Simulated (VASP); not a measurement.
# Si (a cell with a defect) in VASP: a series of runs

Runs on Si (a cell with a defect). Level: PBE. Tasks: single point.

Program: VASP 6.6.1. These are calculated values, not measurements. Logs are shortened: lines on timing, memory, paths and dates and some standing lists are left out, and cuts for length are marked.

### 1 The cell of the first run

The cell holds a defect, 17 atoms: a = 7.679 Å, b = 7.679 Å, c = 7.679 Å, α = 60.00°, β = 60.00°, γ = 60.00°.

### 2 Single point, PBE

The input, INCAR:

```
ALGO = Normal
EDIFF = 1E-6
ENCUT = 400
GGA = PE
GGA_COMPAT = False
ISIF = 2
ISMEAR = 0
LASPH = True
LCHARG = False
LREAL = False
LWAVE = False
NBANDS = 48
NELM = 120
PREC = Accurate
SIGMA = 0.05
```

The input, KPOINTS:

```
k-points
0
Gamma
  2 2 2
```

The input, POSCAR:

```
Si
1.0
    0.0000000000      5.4300000000      5.4300000000
    5.4300000000      0.0000000000      5.4300000000
    5.4300000000      5.4300000000      0.0000000000
Si
17
Direct
    0.0014028788     -0.0067021498      0.0027072401
    0.1275491493      0.1219220579      0.1282025017
   -0.0013100647      0.0003274741      0.5005353633
    0.1275591224      0.1217545149      0.6225082542
    0.0013191639      0.5021583097      0.0023895010
    0.1234054323      0.6246915507      0.1263970038
    0.0011228847      0.5018518854      0.4950547700
    0.1276272066      0.6281501600      0.6222864209
    0.4997570026      0.0005571838     -0.0011304372
    0.6208960486      0.1219479575      0.1285847871
    0.4997341153      0.0004521189      0.5008588025
    0.6247826051      0.1250997716      0.6250249577
    0.4919788535      0.5023437376      0.0029639161
    0.6209347229      0.6282861060      0.1283849675
    0.4997422389      0.4989755663      0.5007162679
    0.6208986443      0.6281543984      0.6227097522
    0.8733368954      0.3746869571      0.8764605314
```

Potentials or basis: VASP PAW PBE potentials, release 64 (Si).

Launch:

```sh
$ cat potpaw_PBE.64/Si/POTCAR > POTCAR
$ mpirun -np 1 vasp_std > vasp.out
```

OUTCAR:

```text
EDIFF = 1E-6
   ENCUT = 400
   GGA = PE
   ISIF = 2
   ISMEAR = 0
   LASPH = True
   LREAL = False
   NELM = 120
   PREC = Accurate

 ion  position               nearest neighbor table
   1  0.001  0.993  0.003-   6 2.31   4 2.38   2 2.38  10 2.39  17 2.39
   2  0.128  0.122  0.128-   9 2.33   3 2.33   5 2.38   1 2.38  17 2.75
   3  0.999  0.000  0.501-   8 2.33   4 2.33   2 2.33  12 2.34
   4  0.128  0.122  0.623-  11 2.33   3 2.33   7 2.38   1 2.38  17 2.75
   5  0.001  0.502  0.002-   6 2.31   8 2.38   2 2.38  14 2.39  17 2.39
   6  0.123  0.625  0.126-  13 2.31   1 2.31   5 2.31   7 2.31
   7  0.001  0.502  0.495-   6 2.31   8 2.38   4 2.38  16 2.38  17 2.39
   8  0.128  0.628  0.622-  15 2.33   3 2.33   7 2.38   5 2.38  17 2.76
   9  0.500  0.001  0.999-   2 2.33  10 2.33  14 2.33  12 2.34
  10  0.621  0.122  0.129-   9 2.33  11 2.33  13 2.39   1 2.39  17 2.74
  11  0.500  0.000  0.501-   4 2.33  10 2.33  16 2.33  12 2.34
  12  0.625  0.125  0.625-   9 2.34  11 2.34  15 2.34   3 2.34
  13  0.492  0.502  0.003-   6 2.31  16 2.38  14 2.38  10 2.39  17 2.39
  14  0.621  0.628  0.128-   9 2.33  15 2.33  13 2.38   5 2.39  17 2.75
  15  0.500  0.499  0.501-   8 2.33  16 2.33  14 2.33  12 2.34
  16  0.621  0.628  0.623-  11 2.33  15 2.33   7 2.38  13 2.38  17 2.75
  17  0.873  0.375  0.876-  13 2.39   5 2.39   1 2.39   7 2.39  10 2.74  14 2.75   2 2.75  16 2.75
                             4 2.75   8 2.76

  LATTYP: Found a face centered cubic cell.
 ALAT       =    10.8600000000

  Lattice vectors:

 A1 = (   0.0000000000,   5.4300000000,   5.4300000000)
 A2 = (   5.4300000000,   0.0000000000,   5.4300000000)
 A3 = (   5.4300000000,   5.4300000000,   0.0000000000)

Analysis of symmetry for initial positions (statically):
=====================================================================
 Subroutine PRICEL returns:
 Original cell was already a primitive cell.

 Routine SETGRP: Setting up the symmetry group for a
 face centered cubic supercell.

 Subroutine GETGRP returns: Found  1 space group operations
 (whereof  1 operations were pure point group operations)
 out of a pool of 48 trial point group operations.

The static configuration has the point symmetry C_1 .

Analysis of symmetry for dynamics (positions and initial velocities):
=====================================================================
 Subroutine PRICEL returns:
 Original cell was already a primitive cell.

 Routine SETGRP: Setting up the symmetry group for a
 face centered cubic supercell.

 Subroutine GETGRP returns: Found  1 space group operations
 (whereof  1 operations were pure point group operations)
 out of a pool of 48 trial point group operations.

The dynamic configuration has the point symmetry C_1 .

 Subroutine INISYM returns: Found  1 space group operations
 (whereof  1 operations are pure point group operations),
 and found     1 'primitive' translations

----------------------------------------------------------------------------------------

                                     Primitive cell

  volume of cell :     320.2060

  direct lattice vectors                    reciprocal lattice vectors
     0.000000000  5.430000000  5.430000000    -0.092081031  0.092081031  0.092081031
     5.430000000  0.000000000  5.430000000     0.092081031 -0.092081031  0.092081031
     5.430000000  5.430000000  0.000000000     0.092081031  0.092081031 -0.092081031

  length of vectors
     7.679179644  7.679179644  7.679179644     0.159489025  0.159489025  0.159489025

  position of ions in fractional coordinates (direct lattice)
     0.001402879  0.993297850  0.002707240
     0.127549149  0.121922058  0.128202502
     0.998689935  0.000327474  0.500535363
     0.127559122  0.121754515  0.622508254
     0.001319164  0.502158310  0.002389501
     0.123405432  0.624691551  0.126397004
[... 9 lines left out ...]
     0.620898644  0.628154398  0.622709752
     0.873336895  0.374686957  0.876460531

  ion indices of the primitive-cell ions
   primitive index   ion index
                 1           1
                 2           2
                 3           3
                 4           4
                 5           5
                 6           6
[... 9 lines left out ...]
                16          16
                17          17

----------------------------------------------------------------------------------------

 KPOINTS: k-points

Automatic generation of k-mesh.
 Grid dimensions read from file:
 generate k-points for:    2    2    2

 Generating k-lattice:

  Cartesian coordinates                     Fractional coordinates (reciprocal lattice)
    -0.046040516  0.046040516  0.046040516     0.500000000  0.000000000  0.000000000
     0.046040516 -0.046040516  0.046040516     0.000000000  0.500000000  0.000000000
     0.046040516  0.046040516 -0.046040516     0.000000000  0.000000000  0.500000000

  Length of vectors
     0.079744512  0.079744512  0.079744512

  Shift w.r.t. Gamma in fractional coordinates (k-lattice)
     0.000000000  0.000000000  0.000000000

 Subroutine IBZKPT returns following result:
 ===========================================

 Found      8 irreducible k-points:

 Following reciprocal coordinates:
            Coordinates               Weight
  0.000000  0.000000  0.000000      1.000000
  0.500000  0.000000  0.000000      1.000000
  0.000000  0.500000  0.000000      1.000000
  0.000000  0.000000  0.500000      1.000000
  0.500000  0.500000  0.500000      1.000000
  0.500000  0.500000  0.000000      1.000000
  0.000000  0.500000  0.500000      1.000000
  0.500000  0.000000  0.500000      1.000000
   k-points           NKPTS =      8   k-points in BZ     NKDIM =      8   number of bands    NBANDS=     48
   number of dos      NEDOS =    301   number of ions     NIONS =     17
   total plane-waves  NPLWV = 125000
   dimension x,y,z NGX =    50 NGY =   50 NGZ =   50
   dimension x,y,z NGXF=   100 NGYF=  100 NGZF=  100
   ions per type =              17
   NGX,Y,Z   is equivalent  to a cutoff of  10.82, 10.82, 10.82 a.u.
   NGXF,Y,Z  is equivalent  to a cutoff of  21.65, 21.65, 21.65 a.u.
 SYSTEM =  unknown system
   PREC   = accura    normal or accurate (medium, high low for compatibility)
   ISTART =      0    job   : 0-new  1-cont  2-samecut
   ICHARG =      2    charge: 1-file 2-atom 10-const
   ISPIN  =      1    spin polarized calculation?
   LNONCOLLINEAR =      F non collinear calculations
   LSORBIT =      F    spin-orbit coupling
   LASPH  =      T    aspherical Exc in radial PAW
   ENCUT  =  400.0 eV  29.40 Ry    5.42 a.u.  12.52 12.52 12.52*2*pi/ulx,y,z
   NELM   =    120;   NELMIN=  2; NELMDL= -5     # of ELM steps
   EDIFF  = 0.1E-05   stopping-criterion for ELM
   LREAL  =      F    real-space projection
   EDIFFG = 0.1E-04   stopping-criterion for IOM
   NSW    =      0    number of steps for IOM
   IBRION =     -1    ionic relax: 0-MD 1-quasi-New 2-CG
   NFREE  =      0    steps in history (QN), initial steepest desc. (CG)
   ISIF   =      2    stress and relaxation
   ISYM   =      2    0-nonsym 1-usesym 2-fastsym
   POTIM  = 0.5000    time-step for ionic-motion
   TEBEG  =    0.0;   TEEND  =   0.0 temperature during run
   PSTRESS=    0.0 pullay stress
   NELECT =      68.0000    total number of electrons
   NUPDOWN=      -1.0000    fix difference up-down
   EMIN   =  10.00;   EMAX   =-10.00  energy-range for DOS
   EFERMI =   0.00;   METHOD = LEGACY
   ISMEAR =     0;   SIGMA  =   0.05  broadening in eV -4-tet -1-fermi 0-gaus
   EFERMI_NEDOS =   21; number of points for ismear=-14 and -15
   IALGO  =     38    algorithm
   IMIX   =      4    mixing-type and parameters
     AMIX     =   0.40;   BMIX     =  1.00
     AMIX_MAG =   1.60;   BMIX_MAG =  1.00
  volume/ion in A,a.u.               =      18.84       127.11
  Fermi-wavevector in a.u.,A,eV,Ry     =   0.976715  1.845724 12.979587  0.953973
  Thomas-Fermi vector in A             =   2.107356
   LORBIT       =      0    0 simple, 1 ext, 2 COOP (PROOUT), +10 PAW based schemes
   GGA     = PE    functional components
   LHFCALC =     F    Hartree Fock is set to
   AEXX    =    0.0000 exact exchange contribution
   IVDW    =     0    specifies the selected vdW correction
   LEPSILON=     F    determine dielectric tensor
   LRPA    =     F    only Hartree local field effects (RPA)
 non-spin polarized calculation
 Gauss-broadening in eV      SIGMA  =   0.05
  energy-cutoff  :      400.00
  volume of cell :      320.21
 maximum number of plane-waves:      5817
   NGX = 25   NGY = 25   NGZ = 25

 number of electron      68.0000001 magnetization

 Free energy of the ion-electron system (eV)
  ---------------------------------------------------
  ext. energy  EPLUGINS =         0.00000000
  ---------------------------------------------------
  free energy    TOTEN  =       -87.98523065 eV

  energy without entropy =      -87.97531494  energy(sigma->0) =      -87.98027279

 E-fermi :   6.9103     XC(G=0):  -9.6745

 val. band max:        6.6796474971   @ k =   0.0000   0.0000   0.0000
 cond. band min:       6.9255816645   @ k =   0.5000   0.5000   0.0000
 fundamental gap:      0.2459341674
 Fermi energy:         6.9102609714

 k-point     1 :       0.0000    0.0000    0.0000
  band No.  band energies     occupation
      1      -6.3171      2.00000
      2      -3.7721      2.00000
      3      -3.6288      2.00000
      4      -3.6269      2.00000
      5      -3.6264      2.00000
      6      -2.8058      2.00000
[... 38 lines left out ...]
     45       8.1232      0.00000
     46       9.0608      0.00000

 k-point     2 :       0.5000    0.0000    0.0000
  band No.  band energies     occupation
      1      -5.9142      2.00000
      2      -4.9568      2.00000
      3      -3.5703      2.00000
      4      -3.4241      2.00000
      5      -3.4231      2.00000
      6      -2.9558      2.00000
[... 38 lines left out ...]
     45       9.8133      0.00000
     46       9.9549      0.00000

 k-point     3 :       0.0000    0.5000    0.0000
  band No.  band energies     occupation
      1      -5.9147      2.00000
      2      -4.9554      2.00000
      3      -3.5698      2.00000
      4      -3.4264      2.00000
      5      -3.4228      2.00000
      6      -2.9559      2.00000
[... 38 lines left out ...]
     45       9.8140      0.00000
     46       9.9565      0.00000

 k-point     4 :       0.0000    0.0000    0.5000
  band No.  band energies     occupation
      1      -5.9153      2.00000
      2      -4.9542      2.00000
      3      -3.5688      2.00000
      4      -3.4273      2.00000
      5      -3.4234      2.00000
      6      -2.9560      2.00000
[... 38 lines left out ...]
     45       9.8155      0.00000
     46       9.9603      0.00000

 k-point     5 :       0.5000    0.5000    0.5000
  band No.  band energies     occupation
      1      -5.9150      2.00000
      2      -4.9548      2.00000
      3      -3.5694      2.00000
      4      -3.4272      2.00000
      5      -3.4227      2.00000
      6      -2.9560      2.00000
[... 38 lines left out ...]
     45       9.8150      0.00000
     46       9.9582      0.00000

 k-point     6 :       0.5000    0.5000    0.0000
  band No.  band energies     occupation
      1      -5.7813      2.00000
      2      -4.7226      2.00000
      3      -3.9928      2.00000
      4      -3.8779      2.00000
      5      -3.8765      2.00000
      6      -3.6255      2.00000
[... 38 lines left out ...]
     45      10.1218      0.00000
     46      10.1291      0.00000

 k-point     7 :       0.0000    0.5000    0.5000
  band No.  band energies     occupation
      1      -5.7813      2.00000
      2      -4.7225      2.00000
      3      -3.9929      2.00000
      4      -3.8775      2.00000
      5      -3.8765      2.00000
      6      -3.6257      2.00000
[... 38 lines left out ...]
     45      10.1231      0.00000
     46      10.1271      0.00000

 k-point     8 :       0.5000    0.0000    0.5000
  band No.  band energies     occupation
      1      -5.7813      2.00000
      2      -4.7225      2.00000
      3      -3.9929      2.00000
      4      -3.8773      2.00000
      5      -3.8767      2.00000
      6      -3.6257      2.00000
[... 38 lines left out ...]
     45      10.1247      0.00000
     46      10.1251      0.00000
 [bands above 46 left out]

------------------------ aborting loop because EDIFF is reached ----------------------------------------

  FORCE on cell =-STRESS in cart. coord.  units (eV):
  Direction    XX          YY          ZZ          XY          YZ          ZX
  --------------------------------------------------------------------------------------
  -------------------------------------------------------------------------------------
  Total       10.6619229     10.6648416     10.6561886     -0.0059555      0.0028093      0.0062385
  in kB       53.3478151     53.3624189     53.3191228     -0.0297987      0.0140565      0.0312149
  external PRESSURE =      53.3431189 kB  Pullay stress =       0.0000000 kB

 VOLUME and BASIS-vectors are now :
 -----------------------------------------------------------------------------
  energy-cutoff  :      400.00
  volume of cell :      320.21
      direct lattice vectors                 reciprocal lattice vectors
     0.000000000  5.430000000  5.430000000    -0.092081031  0.092081031  0.092081031
     5.430000000  0.000000000  5.430000000     0.092081031 -0.092081031  0.092081031
     5.430000000  5.430000000  0.000000000     0.092081031  0.092081031 -0.092081031

 POSITION                                       TOTAL-FORCE (eV/Angst)
 -----------------------------------------------------------------------------------
      5.40831      0.02232      5.40122         0.004072     -0.003713     -0.002963
      1.35818      1.38873      1.35463         0.004882     -0.016122     -0.004571
      2.71969      8.14079      5.42466         0.018847     -0.022379     -0.013620
      4.04135      4.07287      1.35377         0.021866     -0.003015     -0.003989
      2.73969      0.02014      2.73388         0.006683      0.002301      0.001095
      4.07841      1.35643      4.06217         0.001866     -0.000933     -0.002504
[... 9 lines left out ...]
      6.79219      6.75279      6.78236        -0.003894      0.014628      0.001182
      6.79373      9.50140      6.77677        -0.000619      0.000593     -0.000367
 -----------------------------------------------------------------------------------
    total drift:                               -0.000014      0.000049     -0.000001

  FREE ENERGIE OF THE ION-ELECTRON SYSTEM (eV)
  ---------------------------------------------------
  free  energy   TOTEN  =       -87.9852306476 eV

  energy  without entropy=      -87.9753149424  energy(sigma->0) =      -87.98027279
```

It used 130 s of CPU time on 1 thread of Intel(R) Xeon(R) Processor (Emerald Rapids) (shared host).

Results:

| Item | Value |
| --- | --- |
| Free energy | -87.9852 eV |
| Pressure | 5.3 GPa |
| Largest force | 0.032 eV/Å |
| Band gap on the k mesh | zero (bands 34 and 35 overlap by 0.25 eV) |

Forces on the atoms (eV/Å):
```
Si   0.004 -0.004 -0.003
Si   0.005 -0.016 -0.005
Si   0.019 -0.022 -0.014
Si   0.022 -0.003 -0.004
Si   0.007  0.002  0.001
Si   0.002 -0.001 -0.003
Si  -0.009 -0.012  0.008
Si   0.003 -0.002 -0.030
Si  -0.017 -0.013  0.016
Si  -0.003  0.005  0.020
Si   0.011  0.019  0.017
Si   0.001 -0.001 -0.002
Si  -0.004  0.005  0.003
Si  -0.016  0.006  0.001
Si  -0.021  0.021 -0.008
Si  -0.004  0.015  0.001
Si  -0.001  0.001  0.000
```

Caveat: the k points lie up to 0.50 Å⁻¹ apart.

### 3 Single point, PBE

The input, INCAR:

```
SYSTEM = Si
  ALGO = Normal
  EDIFF = 1E-6
  ENCUT = 400
  GGA = PE
  GGA_COMPAT = .FALSE.
  ISIF = 2
  ISMEAR = 0
  LASPH = .TRUE.
  LCHARG = .FALSE.
  LREAL = .FALSE.
  LWAVE = .FALSE.
  NBANDS = 48
  NELM = 120
  PREC = Accurate
  SIGMA = 0.05
```

The input, KPOINTS:

```
k-points
0
G
  2 2 2
  0 0 0
```

The input, POSCAR:

```
Si
1.0
    0.0000000000      5.4300000000      5.4300000000
    5.4300000000      0.0000000000      5.4300000000
    5.4300000000      5.4300000000      0.0000000000
Si
17
Direct
    0.0000000000      0.0000000000      0.0000000000
    0.1250000000      0.1250000000      0.1250000000
    0.0000000000      0.0000000000      0.5000000000
    0.1250000000      0.1250000000      0.6250000000
    0.0000000000      0.5000000000      0.0000000000
    0.1250000000      0.6250000000      0.1250000000
    0.0000000000      0.5000000000      0.5000000000
    0.1250000000      0.6250000000      0.6250000000
    0.5000000000      0.0000000000      0.0000000000
    0.6250000000      0.1250000000      0.1250000000
    0.5000000000      0.0000000000      0.5000000000
    0.6250000000      0.1250000000      0.6250000000
    0.5000000000      0.5000000000      0.0000000000
    0.6250000000      0.6250000000      0.1250000000
    0.5000000000      0.5000000000      0.5000000000
    0.6250000000      0.6250000000      0.6250000000
    0.8607369245      0.3746575506      0.8846546041
```

Potentials or basis: VASP PAW PBE potentials, release 64 (Si).

Launch:

```sh
$ cat potpaw_PBE.64/Si/POTCAR > POTCAR
$ mpirun -np 1 vasp_std > vasp.out
```

It took 92 s on 1 thread of Intel Xeon 8481C, shared host; peak memory 0.34 GiB.

Results (log left out):

- Free energy: -87.8182 eV
- Pressure: 5.9 GPa
- Largest force: 1.567 eV/Å
- Band gap on the k mesh: zero (bands 34 and 35 overlap by 0.21 eV)

Forces in eV/Å, atoms in the order of the input:
```
Si  -0.549  0.523 -0.399
Si   0.022  0.465  0.009
Si   0.045 -0.031 -0.060
Si  -0.427 -0.034  0.024
Si   0.306  0.388  0.437
Si   0.082 -0.038 -0.131
Si  -0.307 -0.235  0.331
Si  -0.010 -0.016  0.388
Si  -0.075 -0.120  0.059
Si  -0.049  0.051 -0.663
Si   0.117  0.072  0.041
Si  -0.002  0.000  0.003
Si   0.906 -0.945 -0.860
Si   0.601  0.068  0.063
Si  -0.038  0.052 -0.114
Si  -0.079 -0.550  0.077
Si  -0.543  0.351  0.795
```

Stress tensor (GPa, compression positive):
```
 5.87 -0.52 -0.19
-0.52  5.86  0.34
-0.19  0.34  5.89
```

Levels at points of the mesh, in eV from the Fermi level:
| k point | band 32 | band 33 | band 34 | band 35 | band 36 | band 37 |
| --- | --- | --- | --- | --- | --- | --- |
| (0.00, 0.00, 0.00) | -0.78 | -0.73 | -0.24 | -0.20 | -0.11 | 0.21 |
| (0.50, 0.00, 0.00) | -1.33 | -1.33 | -0.43 | 0.58 | 0.64 | 0.96 |
| (0.00, 0.50, 0.00) | -1.31 | -1.31 | -0.34 | 0.54 | 0.67 | 0.96 |
| (0.00, 0.00, 0.50) | -1.29 | -1.29 | -0.28 | 0.55 | 0.65 | 0.99 |
| (0.50, 0.50, 0.50) | -1.30 | -1.30 | -0.30 | 0.54 | 0.67 | 0.97 |
| (0.50, 0.50, 0.00) | -1.83 | -0.89 | 0.02 | 0.68 | 1.03 | 1.04 |
| (0.00, 0.50, 0.50) | -1.83 | -0.89 | 0.01 | 0.67 | 1.04 | 1.05 |
| (0.50, 0.00, 0.50) | -1.83 | -0.89 | 0.01 | 0.66 | 1.04 | 1.06 |

Caveat: the k points lie up to 0.50 Å⁻¹ apart.

The gap in the log of VASP goes by the Fermi energy; the results here count the filled bands.